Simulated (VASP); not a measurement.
Write the native input for VASP 6.6.1 that does the following.

- Task: single point
- Functional: PBE
- Potentials or basis: VASP PAW PBE potentials, release 64 (Hg)
- Cutoff: 520 eV
- k mesh: 6 × 6 × 1
- Occupations: gaussian, width 0.1 eV
- Spin: no spin polarisation
- Dipole correction: yes
- Further INCAR settings: ALGO = Normal; EDIFF = 1e-06; NBANDS = 19

The structure of Hg lies in POSCAR:

```
Hg
1.0
    3.2385960000      0.0000000000      0.0000000000
    0.0000000000      3.2385960000      0.0000000000
    0.0000000000      0.0000000000     18.0000000000
Hg
2
Direct
    0.5000000000      0.5000000000      0.4162854200
    0.5000000000      0.5000000000      0.5837145800
```

The cell was generated, and may not be a known phase.

The input as run:

INCAR

```
SYSTEM = Hg
ALGO = Normal ; DIPOL = 0.5 0.5 0.500
EDIFF = 1E-6 ; ENCUT = 520
GGA = PE ; IDIPOL = 3
ISIF = 2 ; ISMEAR = 0
LASPH = .TRUE. ; LCHARG = .FALSE.
LDIPOL = .TRUE. ; LREAL = .FALSE.
LWAVE = .FALSE. ; NBANDS = 19
NELM = 80 ; PREC = Accurate
SIGMA = 0.1
```

KPOINTS

```
k-points
0
G
  6 6 1
  0 0 0
```

Potentials or basis: VASP PAW PBE potentials, release 64 (Hg).

Launch:

```bash
$ cat potpaw_PBE.64/Hg/POTCAR > POTCAR
$ mpirun -np 1 vasp_std > vasp.out
```

It gave:

```yaml
Largest_force: 0.200 eV/Å
Band_gap_on_the_k_mesh: zero (bands 12 and 13 overlap by 1.98 eV)
```

Caveat: spin-orbit coupling is left out, which moves the levels of the heavy elements.

Wall time 12 s on 1 thread of Intel(R) Xeon(R) 6975P-C (Granite Rapids), with other jobs on the host, peak memory 0.27 GiB.
